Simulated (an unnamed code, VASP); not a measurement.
**BAs: VASP beside the unnamed code**

```
B As
1.0
     3.37526    0.00000    0.00000
    -1.68763    2.92306    0.00000
     0.00000    0.00000   17.50000
B As
2 2
Direct
  0.33333 0.66667 0.25714
  0.00000 0.00000 0.53029
  0.66667 0.33333 0.25714
  0.33333 0.66667 0.53029
```

Alike in both runs: task single point; functional PBE; dispersion D3(BJ); k mesh 9 × 9 × 1; occupations gaussian, width 0.05 eV; no spin polarisation.

|  | VASP | unnamed code |
| --- | --- | --- |
| version | VASP 6.6.1 | unnamed code |
| potentials or method | VASP PAW PBE potentials, release 64 (B, As), cutoff 420 eV | scalar-relativistic, plane waves, PAW |
| valence electrons in the cell | 16 | 36 |

```csv
,VASP,unnamed code,unnamed code less VASP
gap on the k mesh at the Fermi level (eV),0.70,0.72,+0.011
least direct gap on the mesh (eV),0.70,0.72,+0.011
rms of the force components (eV/Å),0.025,0.025,0.0000
```

VASP's potentials hold 16 valence electrons a cell and the unnamed code's 36, so a difference there can come from the potentials and not from the codes.

Time and hardware:

|  | VASP | unnamed code |
| --- | --- | --- |
| wall time | not given | 4.6 s |
| run on | 1 core | 1 thread |
| processor | Intel Xeon 8259CL | Arm Neoverse V2 |
| launch command | `mpirun -np 1 vasp_std > vasp.out` | `dft run input.yaml --threads 1 --pin off --max-ram 3072MiB --backend cpu --events-out ev --progress --plain --runs-dir out` |

Each time is that of a single run on a host shared with other jobs, which can slow it. A run may also have computed things that aren't shown. The unnamed code was a development build. These times show the scale of the cost.
